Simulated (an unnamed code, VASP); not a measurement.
# Two plane-wave programs on Ga3As2N

```
CELL_PARAMETERS angstrom
-1.88504 1.88504 7.99754
1.88504 -1.88504 7.99754
1.88504 1.88504 -7.99754
ATOMIC_POSITIONS crystal
Ga 0.83333 0.83333 0.00000
Ga 0.16667 0.16667 0.00000
Ga 0.50000 0.50000 0.00000
As 0.08333 0.58333 0.50000
As 0.41667 0.91667 0.50000
N 0.75000 0.25000 0.50000
```

Alike in both runs: task single point; functional PBE; k mesh 6 × 6 × 6; occupations gaussian, width 0.1 eV; no spin polarisation.

```csv
,VASP,unnamed code
version,VASP 6.6.1,unnamed code
potentials or method,"VASP PAW PBE potentials, release 64 (Ga_d, As, N)","scalar-relativistic, plane waves, PAW"
plane-wave cutoff (eV),520,420
valence electrons in the cell,54,74
```

The unnamed code gave:

| Quantity | Value |
| --- | --- |
| gap on the k mesh at the Fermi level (eV) | 0.56 |
| least direct gap on the mesh (eV) | 0.56 |
| pressure (GPa) | 5.8 |
| traceless stress, the component that is largest in VASP (GPa) | -1.17 |
| rms of the force components (eV/Å) | 1.279 |

What did VASP give for the same quantities?

gap on the k mesh at the Fermi level (eV): 0.57; least direct gap on the mesh (eV): 0.57; pressure (GPa): 6.0; traceless stress, the component that is largest in VASP (GPa): -1.18; rms of the force components (eV/Å): 1.285.

Atom by atom the forces differ by 0.006 eV/Å (rms over components). With one functional, cell and mesh, what is left measures potentials, basis and numerics. VASP's potentials hold 54 valence electrons a cell and the unnamed code's 74, so a difference there can come from the potentials and not from the codes.

Run times:

|  | VASP | unnamed code |
| --- | --- | --- |
| wall time | not given | 25 s |
| run on | 1 core | 1 thread |
| processor | Intel Xeon 6975P-C (Granite Rapids) | AMD EPYC (Zen 3) |
| launch command | `mpirun -np 1 vasp_std > vasp.out` | `dft run input.yaml --threads 1 --pin off --max-ram 2560MiB --backend cpu --events-out ev --progress --plain --runs-dir out` |

Each time is that of a single run on a host shared with other jobs, which can slow it. A time includes anything else that the run computed. The unnamed code was a development build.
